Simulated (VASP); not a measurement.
Set up this calculation in VASP 6.6.1, as the native input.

| Quantity | Value |
| --- | --- |
| Task | single point |
| Functional | PBE |
| Potentials or basis | VASP PAW PBE potentials, release 64 (Ti_sv, Pt) |
| Cutoff | 500 eV |
| k mesh | 14 × 14 × 14 |
| Occupations | gaussian, width 0.1 eV |
| Spin | no spin polarisation |
| Dipole correction | no |
| Further INCAR settings | ALGO = Normal; EDIFF = 1e-06; NBANDS = 29 |

The structure of TiPt3 lies in POSCAR:

```
TiPt3
1.0
    4.0074070500      0.0000000000      0.0000000000
    0.0000000000      3.9333785946      0.0000000000
    0.0000000000      0.0000000000      3.9333785946
Ti Pt
1 3
Direct
    0.0000000000      0.0000000000      0.0000000000
    0.0000000000      0.5000000000      0.5000000000
    0.5000000000      0.0000000000      0.5000000000
    0.5000000000      0.5000000000      0.0000000000
```

This cell differs from its parent crystal: uniaxial strain along a: +1.5 %.

The input as run:

INCAR

```
PREC = Accurate ; ENCUT = 500
EDIFF = 1E-6 ; ISMEAR = 0
SIGMA = 0.1 ; LREAL = False
LASPH = True ; NELM = 120
ALGO = Normal ; ISIF = 2
LWAVE = False ; LCHARG = False
GGA = PE ; NBANDS = 29
GGA_COMPAT = False
```

KPOINTS

```
Automatic mesh
0
Gamma
  14 14 14
```

Potentials or basis: VASP PAW PBE potentials, release 64 (Ti_sv, Pt).

Run with:

```console
$ cat potpaw_PBE.64/Ti_sv/POTCAR potpaw_PBE.64/Pt/POTCAR > POTCAR
$ mpirun -np 1 vasp_std > vasp.out
```

It gave:

- Pressure: -2.0 GPa
- Band gap on the k mesh: zero (bands 21 and 22 overlap by 1.70 eV)

Caveat: the cell differs from its parent crystal (uniaxial strain along a: +1.5 %); spin-orbit coupling is left out, which moves the levels of the heavy elements.

It took 10 min on 1 thread of Oxide Virtual Turin-like Processor, with other jobs on the host, peak memory 0.48 GiB.
